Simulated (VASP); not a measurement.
**I: relaxation of cell and atoms with PBEsol+D3(BJ)**

Crystal: I.

```xyz
1
Lattice="0.0000 2.3656 3.9098 2.1922 0.0000 3.9098 2.1922 2.3656 0.0000" Properties=species:S:1:pos:R:3 pbc="T T T"
I     0.0000    0.0000    0.0000
```

```json
{
  "Program": "VASP 6.6.1",
  "Task": "relaxation of cell and atoms",
  "Functional": "PBEsol",
  "Dispersion": "D3(BJ)",
  "Potentials or basis": "VASP PAW PBE potentials, release 64 (I)",
  "Cutoff": "500 eV",
  "k mesh": "11 × 11 × 11",
  "Occupations": "gaussian, width 0.05 eV",
  "Spin": "no spin polarisation",
  "Dipole correction": "no",
  "Further INCAR settings": "ALGO = Normal; EDIFF = 1e-07; IBRION = 2; EDIFFG = -0.02; NSW = 80; ISIF = 3"
}
```

```
Relaxed volume                        : 34.06 Å³/atom
Relaxed cell                          : a = 4.148 Å, b = 4.067 Å, c = 3.143 Å, α = 68.88°, β = 66.15°, γ = 44.98°
Space group after relaxing (to 0.1 Å) : Fmmm (No. 69)
Energy gained by relaxing             : 52.2 meV/atom
Ionic steps                           : 11
Pressure after relaxing               : 0.0 GPa
Band gap on the k mesh                : zero (an odd number of electrons rules out a gap without spin polarisation)
Dispersion energy per atom            : -0.354 eV
```

Stress tensor (GPa, compression positive):
```
 0.04  0.00  0.00
 0.00 -0.07  0.00
 0.00  0.00 -0.01
```

Step by step:
| step | energy change (eV) | largest force (eV/Å) | pressure (GPa) | volume (Å³) |
| --- | --- | --- | --- | --- |
| 1 | 0.0000 | 0.0000 | -2.49 | 40.55 |
| 2 | -0.0212 | 0.0000 | 0.71 | 36.96 |
| 3 | -0.0244 | 0.0000 | -0.27 | 37.84 |
| 4 | -0.0331 | 0.0000 | -0.24 | 36.99 |
| 5 | -0.0509 | 0.0000 | 0.10 | 34.45 |
| 6 | -0.0513 | 0.0000 | 0.38 | 33.52 |
| 7 | -0.0517 | 0.0000 | 0.24 | 33.92 |
| 8 | -0.0515 | 0.0000 | -0.44 | 34.38 |
| 9 | -0.0520 | 0.0000 | -0.04 | 34.11 |
| 10 | -0.0521 | 0.0000 | -0.03 | 34.09 |
| 11 | -0.0522 | 0.0000 | -0.01 | 34.06 |

Final structure:
```
I
1.0
     0.00000    2.29643    3.45488
     2.14647    0.00000    3.45488
     2.14647    2.29643    0.00000
I
1
Direct
  0.00000 0.00000 0.00000
```

Levels at points of the mesh, in eV from the Fermi level:
```tsv
k point	band 2	band 3	band 4	band 5	band 6	band 7
(0.00, 0.00, 0.00)	-1.38	1.08	1.33	5.02	7.59	8.70
```

Run time: 8.6 min on 1 thread of AMD EPYC 7R43 64-Core Processor (Zen 3) (shared host), peak memory 0.23 GiB.

Caveat: the volume moved by over 15 % at a fixed basis, so the end points are rough; the PAW data sets were made with another functional, which shifts forces and pressure a little; spin-orbit coupling is left out, which moves the levels of the heavy elements; an odd number of electrons without spin polarisation forces a metal; a magnetic or distorted state may lie lower.
